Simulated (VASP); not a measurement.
# Co (P6_3/mmc) in VASP: a series of runs

Co is run at these levels: PBE; tasks: single point.

Everything below comes from runs of VASP 6.6.1. Logs are shortened: lines on timing, memory, paths and dates and some standing lists are left out, and cuts for length are marked.

**1. The cell of the first run**

It takes space group P6_3/mmc (No. 194, hexagonal). Conventional cell: a = 2.507 Å, b = 2.507 Å, c = 4.070 Å, α = 90.00°, β = 90.00°, γ = 120.00°. Within 3.3 Å of Co (site symmetry -6m2) lie 12 Co at 2.50 to 2.51 Å.

**2. Single point, PBE**

File INCAR:

```
PREC     = Accurate       # precision mode
ENCUT    = 520            # plane-wave cutoff, eV
EDIFF    = 1E-6           # SCF threshold, eV
ISMEAR   = -1             # smearing method
SIGMA    = 0.1            # smearing width, eV
LREAL    = F              # projectors in reciprocal space
LASPH    = T              # aspherical terms in the spheres
NELM     = 80             # most SCF steps
ALGO     = Normal         # electronic algorithm
ISIF     = 2              # what is computed and relaxed
LWAVE    = F              # write WAVECAR
LCHARG   = T              # write CHGCAR
GGA      = PE             # functional
LELF     = T              # ELF
LVHAR    = T            
NBANDS   = 16             # bands
```

File KPOINTS:

```
Automatic mesh
0
Gamma
  12 12 7
```

File POSCAR:

```
Co
1.0
    2.5074000000      0.0000000000      0.0000000000
   -1.2537000000      2.1714720000      0.0000000000
    0.0000000000      0.0000000000      4.0699000000
Co
2
Direct
    0.3333333333      0.6666666667      0.2500000000
    0.6666666667      0.3333333333      0.7500000000
```

Potentials or basis: VASP PAW PBE potentials, release 64 (Co).

The run is started by

```sh
$ cat potpaw_PBE.64/Co/POTCAR > POTCAR
$ mpirun -np 1 vasp_std > vasp.out
```

OUTCAR:

```text
PREC = Accurate
   ENCUT = 520
   EDIFF = 1E-6
   ISMEAR = -1
   LREAL = F
   LASPH = T
   NELM = 80
   ISIF = 2
   GGA = PE

 ion  position               nearest neighbor table
   1  0.333  0.667  0.250-   2 2.50   2 2.50   2 2.50   2 2.50   2 2.50   2 2.50
   2  0.667  0.333  0.750-   1 2.50   1 2.50   1 2.50   1 2.50   1 2.50   1 2.50

  LATTYP: Found a hexagonal cell.
 ALAT       =     2.5074000000
 C/A-ratio  =     1.6231554598

  Lattice vectors:

 A1 = (   2.5074000000,   0.0000000000,   0.0000000000)
 A2 = (  -1.2537000000,   2.1714720000,   0.0000000000)
 A3 = (   0.0000000000,   0.0000000000,   4.0699000000)

Analysis of symmetry for initial positions (statically):
=====================================================================
 Subroutine PRICEL returns:
 Original cell was already a primitive cell.

 Routine SETGRP: Setting up the symmetry group for a
 hexagonal supercell.

 Subroutine GETGRP returns: Found 24 space group operations
 (whereof 12 operations were pure point group operations)
 out of a pool of 24 trial point group operations.

The static configuration has the point symmetry D_3d.
 The point group associated with its full space group is D_6h.

Analysis of symmetry for dynamics (positions and initial velocities):
=====================================================================
 Subroutine PRICEL returns:
 Original cell was already a primitive cell.

 Routine SETGRP: Setting up the symmetry group for a
 hexagonal supercell.

 Subroutine GETGRP returns: Found 24 space group operations
 (whereof 12 operations were pure point group operations)
 out of a pool of 24 trial point group operations.

The dynamic configuration has the point symmetry D_3d.
 The point group associated with its full space group is D_6h.

 Subroutine INISYM returns: Found 24 space group operations
 (whereof 12 operations are pure point group operations),
 and found     1 'primitive' translations

----------------------------------------------------------------------------------------

                                     Primitive cell

  volume of cell :      22.1596

  direct lattice vectors                    reciprocal lattice vectors
     2.507400000  0.000000000  0.000000000     0.398819494  0.230258553  0.000000000
    -1.253700000  2.171472000  0.000000000     0.000000000  0.460517105  0.000000000
     0.000000000  0.000000000  4.069900000     0.000000000  0.000000000  0.245706283

  length of vectors
     2.507400000  2.507399916  4.069900000     0.460517090  0.460517105  0.245706283

  position of ions in fractional coordinates (direct lattice)
     0.333333333  0.666666667  0.250000000
     0.666666667  0.333333333  0.750000000

  ion indices of the primitive-cell ions
   primitive index   ion index
                 1           1
                 2           2

----------------------------------------------------------------------------------------

 KPOINTS: Automatic mesh

Automatic generation of k-mesh.
 Grid dimensions read from file:
 generate k-points for:   12   12    7

 Generating k-lattice:

  Cartesian coordinates                     Fractional coordinates (reciprocal lattice)
     0.033234958  0.019188213  0.000000000     0.083333333 -0.000000000  0.000000000
     0.000000000  0.038376425  0.000000000     0.000000000  0.083333333  0.000000000
     0.000000000  0.000000000  0.035100898     0.000000000  0.000000000  0.142857143

  Length of vectors
     0.038376424  0.038376425  0.035100898

  Shift w.r.t. Gamma in fractional coordinates (k-lattice)
     0.000000000  0.000000000  0.000000000

 Subroutine IBZKPT returns following result:
 ===========================================

 Found     76 irreducible k-points:

 Following reciprocal coordinates:
            Coordinates               Weight
  0.000000  0.000000  0.000000      1.000000
  0.083333 -0.000000  0.000000      6.000000
  0.166667  0.000000  0.000000      6.000000
  0.250000 -0.000000  0.000000      6.000000
  0.333333 -0.000000  0.000000      6.000000
  0.416667 -0.000000  0.000000      6.000000
[... 16 lines left out ...]
  0.250000 -0.000000  0.142857     12.000000
  0.333333 -0.000000  0.142857     12.000000
 [... further k-points ...]
   k-points           NKPTS =     76   k-points in BZ     NKDIM =     76   number of bands    NBANDS=     16
   number of dos      NEDOS =    301   number of ions     NIONS =      2
   total plane-waves  NPLWV =  12000
   dimension x,y,z NGX =    20 NGY =   20 NGZ =   30
   dimension x,y,z NGXF=    40 NGYF=   40 NGZF=   60
   ions per type =               2
   NGX,Y,Z   is equivalent  to a cutoff of  13.26, 13.26, 12.25 a.u.
   NGXF,Y,Z  is equivalent  to a cutoff of  26.52, 26.52, 24.51 a.u.
 SYSTEM =  unknown system
   PREC   = accura    normal or accurate (medium, high low for compatibility)
   ISTART =      0    job   : 0-new  1-cont  2-samecut
   ICHARG =      2    charge: 1-file 2-atom 10-const
   ISPIN  =      1    spin polarized calculation?
   LNONCOLLINEAR =      F non collinear calculations
   LSORBIT =      F    spin-orbit coupling
   LASPH  =      T    aspherical Exc in radial PAW
   ENCUT  =  520.0 eV  38.22 Ry    6.18 a.u.   4.66  4.66  7.57*2*pi/ulx,y,z
   NELM   =     80;   NELMIN=  2; NELMDL= -5     # of ELM steps
   EDIFF  = 0.1E-05   stopping-criterion for ELM
   LREAL  =      F    real-space projection
   EDIFFG = 0.1E-04   stopping-criterion for IOM
   NSW    =      0    number of steps for IOM
   IBRION =     -1    ionic relax: 0-MD 1-quasi-New 2-CG
   NFREE  =      0    steps in history (QN), initial steepest desc. (CG)
   ISIF   =      2    stress and relaxation
   ISYM   =      2    0-nonsym 1-usesym 2-fastsym
   POTIM  = 0.5000    time-step for ionic-motion
   TEBEG  =    0.0;   TEEND  =   0.0 temperature during run
   PSTRESS=    0.0 pullay stress
   NELECT =      18.0000    total number of electrons
   NUPDOWN=      -1.0000    fix difference up-down
   EMIN   =  10.00;   EMAX   =-10.00  energy-range for DOS
   EFERMI =   0.00;   METHOD = LEGACY
   ISMEAR =    -1;   SIGMA  =   0.10  broadening in eV -4-tet -1-fermi 0-gaus
   EFERMI_NEDOS =   21; number of points for ismear=-14 and -15
   IALGO  =     38    algorithm
   IMIX   =      4    mixing-type and parameters
     AMIX     =   0.40;   BMIX     =  1.00
     AMIX_MAG =   1.60;   BMIX_MAG =  1.00
  volume/ion in A,a.u.               =      11.08        74.77
  Fermi-wavevector in a.u.,A,eV,Ry     =   1.527490  2.886538 31.745476  2.333227
  Thomas-Fermi vector in A             =   2.635379
   LORBIT       =      0    0 simple, 1 ext, 2 COOP (PROOUT), +10 PAW based schemes
   GGA     = PE    functional components
   LHFCALC =     F    Hartree Fock is set to
   AEXX    =    0.0000 exact exchange contribution
   IVDW    =     0    specifies the selected vdW correction
   LEPSILON=     F    determine dielectric tensor
   LRPA    =     F    only Hartree local field effects (RPA)
 non-spin polarized calculation
  energy-cutoff  :      520.00
  volume of cell :       22.16
 maximum number of plane-waves:       615
 NGX is ok and might be reduce to    20
   NGX =  9   NGY =  9   NGZ = 15

 number of electron      18.0000002 magnetization

 Free energy of the ion-electron system (eV)
  ---------------------------------------------------
  ext. energy  EPLUGINS =         0.00000000
  ---------------------------------------------------
  free energy    TOTEN  =       -13.65599216 eV

  energy without entropy =      -13.46119043  energy(sigma->0) =      -13.55859130

 E-fermi :   9.8333     XC(G=0): -13.2973

 val. band max:        9.8189971962   @ k =   0.3333   0.3333   0.0000
 cond. band min:       9.8355642029   @ k =   0.1667   0.0833   0.4286
 fundamental gap:      0.0165670067
 Fermi energy:         9.8333062108

 k-point     1 :       0.0000    0.0000    0.0000
  band No.  band energies     occupation
      1       1.1628      2.00000
      2       5.3634      2.00000
      3       8.0920      2.00000
      4       8.1497      2.00000
      5       8.1497      2.00000
      6       8.4687      2.00000
[... 8 lines left out ...]
     15      34.3431      0.00000
     16      34.3431      0.00000

 k-point     2 :       0.0833   -0.0000    0.0000
  band No.  band energies     occupation
      1       1.4031      2.00000
      2       5.5159      2.00000
      3       7.8926      2.00000
      4       8.2646      2.00000
      5       8.3075      2.00000
      6       8.4153      2.00000
[... 8 lines left out ...]
     15      32.2022      0.00000
     16      32.2438      0.00000

 k-point     3 :       0.1667    0.0000    0.0000
  band No.  band energies     occupation
      1       2.1011      2.00000
      2       5.9005      2.00000
      3       7.6043      2.00000
      4       7.7502      2.00000
      5       8.2228      2.00000
      6       8.5896      1.99999
[... 8 lines left out ...]
     15      29.8729      0.00000
     16      31.2764      0.00000

 k-point     4 :       0.2500   -0.0000    0.0000
  band No.  band energies     occupation
      1       3.1725      2.00000
      2       6.2423      2.00000
      3       7.0456      2.00000
      4       7.3912      2.00000
      5       8.1029      2.00000
      6       8.3742      2.00000
[... 8 lines left out ...]
     15      27.8114      0.00000
     16      29.7834      0.00000
[... 324 lines left out ...]
 k-point    22 :       0.1667    0.0000    0.1429
  band No.  band energies     occupation
      1       2.2896      2.00000
      2       5.8560      2.00000
      3       7.5319      2.00000
      4       7.6310      2.00000
      5       8.1458      2.00000
      6       8.4242      2.00000
[... 8 lines left out ...]
     15      30.1041      0.00000
     16      30.8900      0.00000

 k-point    23 :       0.2500   -0.0000    0.1429
  band No.  band energies     occupation
      1       3.3356      2.00000
      2       6.2474      2.00000
      3       6.9264      2.00000
      4       7.4329      2.00000
      5       7.9917      2.00000
      6       8.4005      2.00000
[... 8 lines left out ...]
     15      28.0755      0.00000
     16      28.3205      0.00000

 k-point    24 :       0.3333   -0.0000    0.1429
  band No.  band energies     occupation
      1       4.5053      2.00000
      2       6.2209      2.00000
      3       6.5550      2.00000
      4       7.3522      2.00000
      5       8.1198      2.00000
      6       8.2480      2.00000
[... 8 lines left out ...]
     15      25.3948      0.00000
     16      26.4618      0.00000

 [... further k-points ...]
[... 5 lines left out ...]
  --------------------------------------------------------------------------------------
  -------------------------------------------------------------------------------------
  Total       -1.9154923     -1.9154921     -2.2105419     -0.0000000     -0.0000000      0.0000000
  in kB     -138.4935034   -138.4934910   -159.8261120     -0.0000000     -0.0000000      0.0000000
  external PRESSURE =    -145.6043688 kB  Pullay stress =       0.0000000 kB

 VOLUME and BASIS-vectors are now :
 -----------------------------------------------------------------------------
  energy-cutoff  :      520.00
  volume of cell :       22.16
      direct lattice vectors                 reciprocal lattice vectors
     2.507400000  0.000000000  0.000000000     0.398819494  0.230258553  0.000000000
    -1.253700000  2.171472000  0.000000000     0.000000000  0.460517105  0.000000000
     0.000000000  0.000000000  4.069900000     0.000000000  0.000000000  0.245706283

 POSITION                                       TOTAL-FORCE (eV/Angst)
 -----------------------------------------------------------------------------------
     -0.00000      1.44765      1.01747        -0.000000      0.000000      0.000000
      1.25370      0.72382      3.05242         0.000000     -0.000000      0.000000
 -----------------------------------------------------------------------------------
    total drift:                                0.000000     -0.000000     -0.000000

  FREE ENERGIE OF THE ION-ELECTRON SYSTEM (eV)
  ---------------------------------------------------
  free  energy   TOTEN  =       -13.6559921633 eV

  energy  without entropy=      -13.4611904282  energy(sigma->0) =      -13.55859130
```

It used 57 s of CPU time on 1 thread of AMD EPYC 7R13 Processor (Zen 3), with other jobs on the host.

Results:

```
Free energy            : -13.6560 eV
Pressure               : -14.6 GPa
Band gap on the k mesh : zero (band 9 reaches 10.17 eV, above the bottom of band 10 at 8.84 eV)
```

Stress tensor (GPa, compression positive):
```
-13.85   0.00   0.00
  0.00 -13.85   0.00
  0.00   0.00 -15.98
```

Caveat: the run has no spin polarisation.

[end of part 1 of 2]
